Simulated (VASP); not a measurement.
# Al4N5 in VASP: further runs

The runs below take Al4N5 through relaxation of the atoms, with LDA.

Program: VASP 6.6.1. These are calculated values, not measurements. Logs are shortened: lines on timing, memory, paths and dates and some standing lists are left out, and cuts for length are marked.

## (1) The cell of the first run

The cell holds a slab with vacuum, 9 atoms: a = 3.089 Å, b = 3.089 Å, c = 23.429 Å, α = 90.00°, β = 90.00°, γ = 120.00°.

## (2) Relaxation of the atoms, LDA, collinear spin

INCAR reads:

```
PREC = Accurate ; ENCUT = 520
EDIFF = 1E-6 ; ISMEAR = 0
SIGMA = 0.05 ; LREAL = False
LASPH = True ; NELM = 150
ALGO = Normal ; ISIF = 2
LWAVE = False ; LCHARG = False
ISPIN = 2 ; MAGMOM = 0 0 0 0 3 0 0 0 0
LORBIT = 11 ; LDIPOL = True
IDIPOL = 3 ; DIPOL = 0.5 0.5 0.369
IBRION = 2 ; NSW = 36
EDIFFG = -0.025 ; KPAR = 4
```

KPOINTS reads:

```
regular mesh
0
Gamma
  9 9 1
```

POSCAR reads:

```
Al4N5
1.0
    3.0886572988      0.0000000000      0.0000000000
   -1.5443286494      2.6748556844      0.0000000000
    0.0000000000      0.0000000000     23.4285599647
N Al
5 4
Selective dynamics
Direct
    0.3333333333      0.6666666667      0.1707317909  F F F
    0.6666666667      0.3333333333      0.2762232416  F F F
    0.3333333333      0.6666666667      0.3839172223  F F F
    0.6666666667      0.3333333333      0.4877345309  F F F
    0.3333333333      0.6666666667      0.5910973609  F F T
    0.6666666667      0.3333333333      0.1956303232  F F F
    0.3333333333      0.6666666667      0.3011217740  F F F
    0.6666666667      0.3333333333      0.4041064593  F F F
    0.3333333333      0.6666666667      0.5091461013  F F F
```

Potentials or basis: VASP PAW LDA potentials, release 64 (N, Al).

Started as:

```console
$ cat potpaw_LDA.64/N/POTCAR potpaw_LDA.64/Al/POTCAR > POTCAR
$ mpirun -np 4 vasp_std > vasp.out
```

OUTCAR:

```text
PREC = Accurate
   ENCUT = 520
   EDIFF = 1E-6
   ISMEAR = 0
   LREAL = False
   LASPH = True
   NELM = 150
   ISIF = 2
   ISPIN = 2
   LORBIT = 11
   IBRION = 2
   NSW = 36
   EDIFFG = -0.025

 ion  position               nearest neighbor table
   1  0.333  0.667  0.171-   6 1.88   6 1.88   6 1.88
   2  0.667  0.333  0.276-   7 1.88   7 1.88   7 1.88   6 1.89
   3  0.333  0.667  0.384-   8 1.84   8 1.84   8 1.84   7 1.94
   4  0.667  0.333  0.488-   9 1.85   9 1.85   9 1.85   8 1.96
   5  0.333  0.667  0.591-   9 1.92
   6  0.667  0.333  0.196-   1 1.88   1 1.88   1 1.88   2 1.89   7 3.05   7 3.05   7 3.05
   7  0.333  0.667  0.301-   2 1.88   2 1.88   2 1.88   3 1.94   8 3.00   8 3.00   8 3.00   6 3.05
                             6 3.05   6 3.05
   8  0.667  0.333  0.404-   3 1.84   3 1.84   3 1.84   4 1.96   7 3.00   7 3.00   7 3.00   9 3.04
                             9 3.04   9 3.04
   9  0.333  0.667  0.509-   4 1.85   4 1.85   4 1.85   5 1.92   8 3.04   8 3.04   8 3.04

  LATTYP: Found a hexagonal cell.
 ALAT       =     3.0886572988
 C/A-ratio  =     7.5853543136

  Lattice vectors:

 A1 = (   3.0886572988,   0.0000000000,   0.0000000000)
 A2 = (  -1.5443286494,   2.6748556844,   0.0000000000)
 A3 = (   0.0000000000,   0.0000000000,  23.4285599647)

Analysis of symmetry for initial positions (statically):
=====================================================================
 Subroutine PRICEL returns:
 Original cell was already a primitive cell.

 Routine SETGRP: Setting up the symmetry group for a
 hexagonal supercell.

 Subroutine GETGRP returns: Found  6 space group operations
 (whereof  6 operations were pure point group operations)
 out of a pool of 24 trial point group operations.

The static configuration has the point symmetry C_3v.

Analysis of symmetry for dynamics (positions and initial velocities):
=====================================================================
 Subroutine PRICEL returns:
 Original cell was already a primitive cell.

 Routine SETGRP: Setting up the symmetry group for a
 hexagonal supercell.

 Subroutine GETGRP returns: Found  6 space group operations
 (whereof  6 operations were pure point group operations)
 out of a pool of 24 trial point group operations.

The dynamic configuration has the point symmetry C_3v.

Analysis of constrained symmetry for selective dynamics:
=====================================================================
 Subroutine PRICEL returns:
 Original cell was already a primitive cell.

 Routine SETGRP: Setting up the symmetry group for a
 hexagonal supercell.

[... 178 lines left out ...]
  -------------------------------------------------------------------------------------
  Total        0.9724156      0.9724156     -1.6165786      0.0000000      0.0000000      0.0000000
  in kB        8.0490910      8.0490910    -13.3810978      0.0000000      0.0000000      0.0000000
  external PRESSURE =       0.9056947 kB  Pullay stress =       0.0000000 kB
[... 67 lines left out ...]
  FREE ENERGIE OF THE ION-ELECTRON SYSTEM (eV)
  ---------------------------------------------------
  free  energy   TOTEN  =       -66.8407792651 eV

  energy  without entropy=      -66.8270839257  energy(sigma->0) =      -66.83393160

 dipolmoment           0.000000      0.000000      0.028515 electrons x Angstroem

--------------------------------------- Ionic step        3  -------------------------------------------

 number of electron      37.0000002 magnetization       2.3803581

 dipolmoment           0.000000      0.000000     -0.001095 electrons x Angstroem

 Free energy of the ion-electron system (eV)
  ---------------------------------------------------
  ext. energy  EPLUGINS =         0.00000000
  ---------------------------------------------------
  free energy    TOTEN  =       -66.84112432 eV

  energy without entropy =      -66.82734312  energy(sigma->0) =      -66.83423372

 E-fermi :  -1.1631     XC(G=0):  -6.0714

 val. band max:       -1.1663372368   @ k =   0.2222   0.2222   0.0000
 cond. band min:      -1.1622134840   @ k =   0.1111   0.0000   0.0000
 fundamental gap:      0.0041237528
 Fermi energy:        -1.1630982377

 spin component 1

 k-point     1 :       0.0000    0.0000    0.0000
  band No.  band energies     occupation
      1     -17.4814      1.00000
      2     -16.6187      1.00000
      3     -15.9501      1.00000
      4     -14.7426      1.00000
      5     -14.1787      1.00000
      6      -7.8284      1.00000
[... 325 lines left out ...]
     24       6.0423      0.00000
     25       6.0518      0.00000
 Fermi energy:        -1.1630982377

 spin component 2

 k-point     1 :       0.0000    0.0000    0.0000
  band No.  band energies     occupation
      1     -17.4354      1.00000
      2     -16.4952      1.00000
      3     -15.8354      1.00000
      4     -14.1877      1.00000
      5     -12.2762      1.00000
      6      -7.7251      1.00000
[... 325 lines left out ...]
     24       6.1416      0.00000
     25       6.2013      0.00000

------------------------ aborting loop because EDIFF is reached ----------------------------------------

 vacuum level on the upper side and lower side of the slab       (xc-potential included)        -0.168        -0.121

  FORCE on cell =-STRESS in cart. coord.  units (eV):
  Direction    XX          YY          ZZ          XY          YZ          ZX
  --------------------------------------------------------------------------------------
  -------------------------------------------------------------------------------------
  Total        0.9894246      0.9894246     -1.2554291     -0.0000000      0.0000000      0.0000000
  in kB        8.1898812      8.1898812    -10.3917119     -0.0000000      0.0000000      0.0000000
  external PRESSURE =       1.9960168 kB  Pullay stress =       0.0000000 kB
[... 24 lines left out ...]
  FREE ENERGIE OF THE ION-ELECTRON SYSTEM (eV)
  ---------------------------------------------------
  free  energy   TOTEN  =       -66.8411243226 eV

  energy  without entropy=      -66.8273431156  energy(sigma->0) =      -66.83423372

 reached required accuracy - stopping structural energy minimisation

 vacuum level on the upper side and lower side of the slab         6.594         6.636

 total charge

# of ion       s       p       d       tot
------------------------------------------
    1        1.244   2.436   0.000   3.680
    2        1.218   2.615   0.000   3.834
    3        1.215   2.640   0.000   3.855
    4        1.216   2.616   0.000   3.832
    5        1.312   2.051   0.000   3.363
    6        0.382   0.458   0.000   0.840
    7        0.374   0.457   0.000   0.831
    8        0.380   0.468   0.000   0.849
    9        0.386   0.463   0.000   0.848
--------------------------------------------------
tot          7.728  14.204   0.000  21.932

 magnetization (x)

# of ion       s       p       d       tot
------------------------------------------
    1       -0.000  -0.005   0.000  -0.005
    2        0.000   0.002   0.000   0.002
    3        0.000   0.007   0.000   0.008
    4        0.004   0.075   0.000   0.079
    5        0.051   1.423   0.000   1.474
    6        0.000  -0.000   0.000  -0.000
    7       -0.000   0.000   0.000   0.000
    8        0.001   0.004   0.000   0.005
    9       -0.001   0.016   0.000   0.015
--------------------------------------------------
tot          0.055   1.522   0.000   1.578
```

OSZICAR:

```text
N       E                     dE             d eps       ncg     rms          rms(c)
DAV:   1     0.244671112441E+03    0.24467E+03   -0.16042E+04  1200   0.122E+03
DAV:   2    -0.423947111676E+02   -0.28707E+03   -0.28001E+03  1685   0.267E+02
[... 73 lines left out ...]
DAV:  12    -0.668411102975E+02    0.41859E-05   -0.10117E-05  1099   0.103E-02    0.306E-03
DAV:  13    -0.668411145629E+02   -0.42654E-05   -0.43415E-07   726   0.337E-03    0.421E-03
DAV:  14    -0.668411185911E+02   -0.40282E-05   -0.21144E-07   808   0.233E-03    0.644E-03
DAV:  15    -0.668411222277E+02   -0.36366E-05   -0.37657E-07   854   0.260E-03    0.147E-03
DAV:  16    -0.668411234562E+02   -0.12285E-05   -0.57782E-08   848   0.129E-03    0.108E-03
DAV:  17    -0.668411243226E+02   -0.86646E-06   -0.26959E-08   861   0.769E-04
   3 F= -.66841124E+02 E0= -.66834234E+02  d E =-.151883E-02  mag=     2.3803
```

CONTCAR:

```text
Al4N5
   1.00000000000000
     3.0886572987999998    0.0000000000000000    0.0000000000000000
    -1.5443286493999999    2.6748556844000002    0.0000000000000000
     0.0000000000000000    0.0000000000000000   23.4285599646999998
  N               Al
     5     4
Selective dynamics
Direct
     0.3333333332999970    0.6666666667000030    0.1707317908999997   F   F   F
     0.6666666667000030    0.3333333332999970    0.2762232416000003   F   F   F
     0.3333333332999970    0.6666666667000030    0.3839172222999991   F   F   F
     0.6666666667000030    0.3333333332999970    0.4877345308999992   F   F   F
     0.3333333332999970    0.6666666667000030    0.5903735322847404   F   F   T
     0.6666666667000030    0.3333333332999970    0.1956303231999996   F   F   F
     0.3333333332999970    0.6666666667000030    0.3011217740000021   F   F   F
     0.6666666667000030    0.3333333332999970    0.4041064593000030   F   F   F
     0.3333333332999970    0.6666666667000030    0.5091461012999972   F   F   F

  0.00000000E+00  0.00000000E+00  0.00000000E+00
  0.00000000E+00  0.00000000E+00  0.00000000E+00
  0.00000000E+00  0.00000000E+00  0.00000000E+00
  0.00000000E+00  0.00000000E+00  0.00000000E+00
  0.00000000E+00  0.00000000E+00  0.00000000E+00
  0.00000000E+00  0.00000000E+00  0.00000000E+00
  0.00000000E+00  0.00000000E+00  0.00000000E+00
  0.00000000E+00  0.00000000E+00  0.00000000E+00
  0.00000000E+00  0.00000000E+00  0.00000000E+00
```

Run time: 93 s. Hardware: 4 MPI ranks of Intel Xeon 6975P-C (Granite Rapids), shared host; peak memory 0.32 GiB.

What came out:

```
Free energy                                           : -66.8411 eV
Energy gained by relaxing                             : 0.2 meV/atom
Ionic steps                                           : 3
Net moment                                            : 2.38 μB per cell
Site moments                                          : N -0.01, +0.00, +0.01, +0.08, +1.47; Al -0.00, +0.00, +0.01 (each value once) μB
Valence electrons inside the program's atomic spheres : N 3.68, 3.83, 3.85, 3.36 (each value once); Al 0.84, 0.83, 0.85 (each value once)
```

The path:
| step | energy change (eV) | largest force on free atoms (eV/Å) | pressure (GPa) |
| --- | --- | --- | --- |
| 1 | 0.0000 | 0.1809 | 0.09 |
| 2 | -0.0012 | 0.0878 | 0.15 |
| 3 | -0.0015 | 0.0043 | 0.20 |

Final structure:
```
N Al
1.0
     3.08866    0.00000    0.00000
    -1.54433    2.67486    0.00000
     0.00000    0.00000   23.42856
N Al
5 4
Direct
  0.33333 0.66667 0.17073
  0.66667 0.33333 0.27622
  0.33333 0.66667 0.38392
  0.66667 0.33333 0.48773
  0.33333 0.66667 0.59037
  0.66667 0.33333 0.19563
  0.33333 0.66667 0.30112
  0.66667 0.33333 0.40411
  0.33333 0.66667 0.50915
```

## (3) Relaxation of the atoms, LDA, collinear spin

INCAR reads:

```
SYSTEM = Al4N5
PREC     = Accurate       ! precision mode
ENCUT    = 520            ! plane-wave cutoff, eV
EDIFF    = 1E-6           ! SCF threshold, eV
ISMEAR   = 0              ! smearing method
SIGMA    = 0.05           ! smearing width, eV
LREAL    = .FALSE.        ! projectors in reciprocal space
LASPH    = .TRUE.         ! aspherical terms in the spheres
NELM     = 150            ! most SCF steps
ALGO     = Normal         ! electronic algorithm
ISIF     = 2              ! what is computed and relaxed
LWAVE    = .FALSE.        ! write WAVECAR
LCHARG   = .FALSE.        ! write CHGCAR
ISPIN    = 2              ! spin polarisation
MAGMOM   = 0 0 0 0 3 0 0 0 0 ! initial moments
LORBIT   = 11             ! projections on sites
LDIPOL   = .TRUE.       
IDIPOL   = 3            
DIPOL    = 0.5 0.5 0.364
IBRION   = 2              ! ionic algorithm
NSW      = 36             ! ionic steps
EDIFFG   = -0.025         ! ionic threshold
KPAR     = 4
```

KPOINTS reads:

```
Automatic mesh
0
G
  9 9 1
  0 0 0
```

POSCAR, as its differences from that of step 2:

```diff
@@ -13,3 +13,3 @@
     0.6666666667      0.3333333333      0.4877345309  F F F
-    0.3333333333      0.6666666667      0.5910973609  F F T
+    0.6666666667      1.3333333333      0.5494623585  F F T
     0.6666666667      0.3333333333      0.1956303232  F F F
```

Potentials or basis: VASP PAW LDA potentials, release 64 (N, Al).

Started as:

```console
$ cat potpaw_LDA.64/N/POTCAR potpaw_LDA.64/Al/POTCAR > POTCAR
$ mpirun -np 4 vasp_std > vasp.out
```

Wall time 88 s (4 MPI ranks of Intel Xeon 6975P-C (Granite Rapids), shared host); peak memory 0.33 GiB.

The run converged. Its results:

- Free energy: -68.0143 eV
- Energy gained by relaxing: 9.0 meV/atom
- Ionic steps: 3
- Net moment: -0.54 μB per cell
- Site moments: N -0.33, -0.02, -0.00, +0.00, +0.01; Al +0.00, -0.00 (each value once) μB
- Valence electrons inside the program's atomic spheres: N 3.69, 3.83, 3.85, 3.87, 3.57; Al 0.84, 0.83, 0.78 (each value once)

Step by step:
| step | energy change (eV) | largest force on free atoms (eV/Å) | pressure (GPa) |
| --- | --- | --- | --- |
| 1 | 0.0000 | 2.0398 | 1.78 |
| 2 | -0.0789 | 0.2693 | 0.73 |
| 3 | -0.0808 | 0.0146 | 0.84 |

Final structure:
```xyz
9
Lattice="3.0887 0.0000 0.0000 -1.5443 2.6749 0.0000 0.0000 0.0000 23.4286" Properties=species:S:1:pos:R:3 pbc="T T T"
N     0.0000    1.7832    4.0000
N     1.5443    0.8916    6.4715
N     0.0000    1.7832    8.9946
N     1.5443    0.8916   11.4269
N     1.5443    0.8916   12.9574
Al    1.5443    0.8916    4.5833
Al    0.0000    1.7832    7.0549
Al    1.5443    0.8916    9.4676
Al    0.0000    1.7832   11.9286
```

Levels at points of the mesh, in eV from the Fermi level:
Spin up:
```
           k point  band 16  band 17  band 18  band 19  band 20  band 21
(0.00, 0.00, 0.00)     0.14     0.14     0.37     0.37     1.90     2.31
```
Spin down:
```
           k point  band 16  band 17  band 18  band 19  band 20  band 21  band 22  band 23
(0.00, 0.00, 0.00)    -0.27    -0.27     0.39     0.39     1.90     2.28     4.25     4.80
```

Caveat: a moment this small can come from the mesh or the smearing.
